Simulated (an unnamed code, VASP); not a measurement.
**Two plane-wave programs on Ni3O**

The input INCAR:

```
PREC = Accurate
ENCUT = 600
EDIFF = 1E-6
ISMEAR = 0
SIGMA = 0.1
LREAL = F
LASPH = T
NELM = 200
ALGO = Normal
ISIF = 2
LWAVE = F
LCHARG = F
ISPIN = 2
MAGMOM = 2 2 2 2 2 2 0 0
LORBIT = 11
LMAXMIX = 4
GGA = PE
NBANDS = 50
GGA_COMPAT = F
```

KPOINTS

```
regular mesh
0
Gamma
  4 4 4
```

Contents of POSCAR:

```
Ni3O
1.0
    4.2381885031      0.0000000000      0.0000000000
    0.0000000000      4.2381885031      0.0000000000
    0.0000000000      0.0000000000      4.2381885031
Ni O
6 2
Direct
    0.0000000000      0.5000000000      0.2500000000
    0.0000000000      0.5000000000      0.7500000000
    0.2500000000      0.0000000000      0.5000000000
    0.7500000000      0.0000000000      0.5000000000
    0.5000000000      0.7500000000      0.0000000000
    0.5000000000      0.2500000000      0.0000000000
    0.0000000000      0.0000000000      0.0000000000
    0.5000000000      0.5000000000      0.5000000000
```

Input for the unnamed code:

```yaml
crystal:
  lattice:
    - [4.2381885031, 0.0, 0.0]
    - [0.0, 4.2381885031, 0.0]
    - [0.0, 0.0, 4.2381885031]
  atoms:
    - { symbol: Ni, position: [0.0, 0.5, 0.25], spin: 2.0 }
    - { symbol: Ni, position: [0.0, 0.5, 0.75], spin: 2.0 }
    - { symbol: Ni, position: [0.25, 0.0, 0.5], spin: 2.0 }
    - { symbol: Ni, position: [0.75, 0.0, 0.5], spin: 2.0 }
    - { symbol: Ni, position: [0.5, 0.75, 0.0], spin: 2.0 }
    - { symbol: Ni, position: [0.5, 0.25, 0.0], spin: 2.0 }
    - { symbol: O, position: [0.0, 0.0, 0.0] }
    - { symbol: O, position: [0.5, 0.5, 0.5] }
basis:
  ecutwfc: 420
kpoints:
  mp_grid: { grid: [4, 4, 4] }
hamiltonian:
  xc: pbe
scf:
  occupations: { method: gaussian, width: 0.1 }
  lower_state_search: "off"
output:
  forces: true
  stress: true
  eigenvalues: true
  populations: true
magnetization:
  spin_polarized: true
```

Alike in both runs: task single point; functional PBE; k mesh 4 × 4 × 4; occupations gaussian, width 0.1 eV; collinear spin.

```csv
,VASP,unnamed code
version,VASP 6.6.1,unnamed code
potentials or method,"VASP PAW PBE potentials, release 64 (Ni, O)","scalar-relativistic, plane waves, PAW"
plane-wave cutoff (eV),600,420
valence electrons in the cell,72,120
```

|  | VASP | unnamed code | unnamed code less VASP |
| --- | --- | --- | --- |
| gap on the k mesh at the Fermi level (eV) | none | none | - |
| pressure (GPa) | 25.0 | 25.8 | +0.77 |
| net moment per atom (μB) | 0.68 | 0.70 | +0.020 |
| size of the moment on the site where the two differ most (μB) | 0.83 | 0.88 | +0.049 |

Site moments also hang on the region over which each program counts them. A gap of «none» marks a metal or a gap that the smearing closes. VASP's potentials hold 72 valence electrons a cell and the unnamed code's 120, so a difference there can come from the potentials and not from the codes.

The k mesh is coarse, so the values compare programs but aren't converged.

How long it took:

- unnamed code: 15 s of wall time on 1 thread of an Intel Xeon Platinum 8259CL (Skylake/Cascade Lake), started by `dft run input.yaml --threads 1 --pin off --max-ram 2560MiB --backend cpu --events-out ev --progress --plain --runs-dir out`.

Each run was timed once on a shared host, so it is rough. A time includes anything else that the run computed. The unnamed code was a development build.
